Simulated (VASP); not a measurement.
A run of VASP 6.6.1 is set up as follows.

The input INCAR:

```
SYSTEM = Al3InN4
ALGO     = Normal         ! electronic algorithm
EDIFF    = 1E-6           ! SCF threshold, eV
ENCUT    = 600            ! plane-wave cutoff, eV
GGA      = PS             ! functional
GGA_COMPAT= .FALSE.      
ISIF     = 2              ! what is computed and relaxed
ISMEAR   = 0              ! smearing method
LASPH    = .TRUE.         ! aspherical terms in the spheres
LCHARG   = .FALSE.        ! write CHGCAR
LREAL    = .FALSE.        ! projectors in reciprocal space
LWAVE    = .FALSE.        ! write WAVECAR
NBANDS   = 31             ! bands
NELM     = 120            ! most SCF steps
PREC     = Accurate       ! precision mode
SIGMA    = 0.02           ! smearing width, eV
```

The input KPOINTS:

```
k-points
0
G
  10 6 10
  0 0 0
```

The input POSCAR:

```
Al3InN4
1.0
   -3.2062230857      0.0000000000      0.0000000015
    0.0000000000      5.5739389598     -0.0193082535
    1.6031115403     -2.7690948180     -5.1974584873
In Al N
1 3 4
Direct
    0.7480047260      0.4186050137      0.4960094521
    0.2513408810      0.9152260464      0.5026817621
   -0.0062057861      0.3261223383     -0.0124115722
    0.5043709236      0.8372457914      0.0087418471
    0.5445213472      0.2138224843      0.0890426945
    0.0623449424      0.7243026717      0.1246898847
    0.8106387014      0.1207500308      0.6212774027
    0.3249842645      0.6839256134      0.6499685289
```

Potentials or basis: VASP PAW PBE potentials, release 64 (In_d, Al, N).

The run is started by

```bash
$ cat potpaw_PBE.64/In_d/POTCAR potpaw_PBE.64/Al/POTCAR potpaw_PBE.64/N/POTCAR > POTCAR
$ mpirun -np 1 vasp_std > vasp.out
```

(1) Estimate the pressure.

(2) Estimate the band gap on the k mesh.

(3) Estimate the largest force.

Answers

(1) -0.1 GPa.

(2) 2.21 eV.

(3) 0.013 eV/Å.

Caveat: the PAW data sets were made with another functional, which shifts forces and pressure a little; spin-orbit coupling is left out, which moves the levels of the heavy elements.

Cost: the PBEsol single point behind this (8 atoms in its input) needed 7.9 min (wall time) on one MPI rank of Intel Xeon Platinum 8488C (Sapphire Rapids). The host was shared, so the time is rough.
